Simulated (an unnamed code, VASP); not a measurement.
Cd in VASP and in the unnamed code

INCAR

```
SYSTEM = Cd
PREC     = Accurate       ! precision mode
ENCUT    = 520            ! plane-wave cutoff, eV
EDIFF    = 1E-6           ! SCF threshold, eV
ISMEAR   = -1             ! smearing method
SIGMA    = 0.05           ! smearing width, eV
LREAL    = .FALSE.        ! projectors in reciprocal space
LASPH    = .TRUE.         ! aspherical terms in the spheres
NELM     = 60             ! most SCF steps
ALGO     = Normal         ! electronic algorithm
ISIF     = 2              ! what is computed and relaxed
LWAVE    = .FALSE.        ! write WAVECAR
LCHARG   = .TRUE.         ! write CHGCAR
GGA      = PE             ! functional
LELF     = .TRUE.         ! ELF
LVHAR    = .TRUE.       
NBANDS   = 32             ! bands
```

The input KPOINTS:

```
Automatic mesh
0
G
  10 10 3
  0 0 0
```

POSCAR

```
Cd
1.0
    3.0723081687      0.0000000000      0.0000000000
   -1.5361540844      2.6606969223      0.0000000000
    0.0000000000      0.0000000000     10.3607299046
Cd
4
Direct
    0.6666666667      0.3333333333      0.7500000000
    0.0000000000      0.0000000000      0.5000000000
    0.3333333333      0.6666666667      0.2500000000
    0.0000000000      0.0000000000      0.0000000000
```

The input input.yaml:

```yaml
crystal:
  lattice:
    - [3.0723081687, 0.0, 0.0]
    - [-1.5361540844, 2.6606969223, 0.0]
    - [0.0, 0.0, 10.3607299046]
  atoms:
    - { symbol: Cd, position: [0.6666666667, 0.3333333333, 0.75] }
    - { symbol: Cd, position: [0.0, 0.0, 0.5] }
    - { symbol: Cd, position: [0.3333333333, 0.6666666667, 0.25] }
    - { symbol: Cd, position: [0.0, 0.0, 0.0] }
hamiltonian:
  xc: pbe
  pseudopotentials: { kind: paw }
kpoints:
  mp_grid: { grid: [10, 10, 3] }
scf:
  occupations: { method: fermi_dirac, width: 0.05 }
output:
  forces: true
  stress: true
  eigenvalues: true
  write_density: true
  write_potential: true
  elf: true
  volumetric_format: npy
```

Alike in both runs: task single point; functional PBE; k mesh 10 × 10 × 3; occupations fermi-dirac, width 0.05 eV; no spin polarisation.

|  | VASP | unnamed code |
| --- | --- | --- |
| version | VASP 6.6.1 | unnamed code |
| potentials or method | VASP PAW PBE potentials, release 64 (Cd) | unnamed-code PAW |
| plane-wave cutoff (eV) | 520 | 420 |
| valence electrons in the cell | 48 | 80 |

```tsv
	VASP	unnamed code	unnamed code less VASP
gap on the k mesh at the Fermi level (eV)	none	none	-
pressure (GPa)	4.2	3.9	-0.33
traceless stress, the component that is largest in VASP (GPa)	-0.08	-0.07	+0.013
```

A gap of «none» marks a metal or a gap that the smearing closes. VASP's potentials hold 48 valence electrons a cell and the unnamed code's 80, so a difference there can come from the potentials and not from the codes.

How long it took:

|  | VASP | unnamed code |
| --- | --- | --- |
| wall time | not given | 2.8 s |
| run on | 1 core | 2 threads |
| processor | Intel Xeon 8259CL | Arm Neoverse V2 |
| launch command | `mpirun -np 1 vasp_std > vasp.out` | `dft run input.yaml --threads 2 --pin off --max-ram 5120MiB --backend cpu --events-out ev --progress --plain --runs-dir out` |

Each run was timed once on a host shared with other jobs, which can slow it. A run may also have computed things that aren't shown. The unnamed code was a development build.
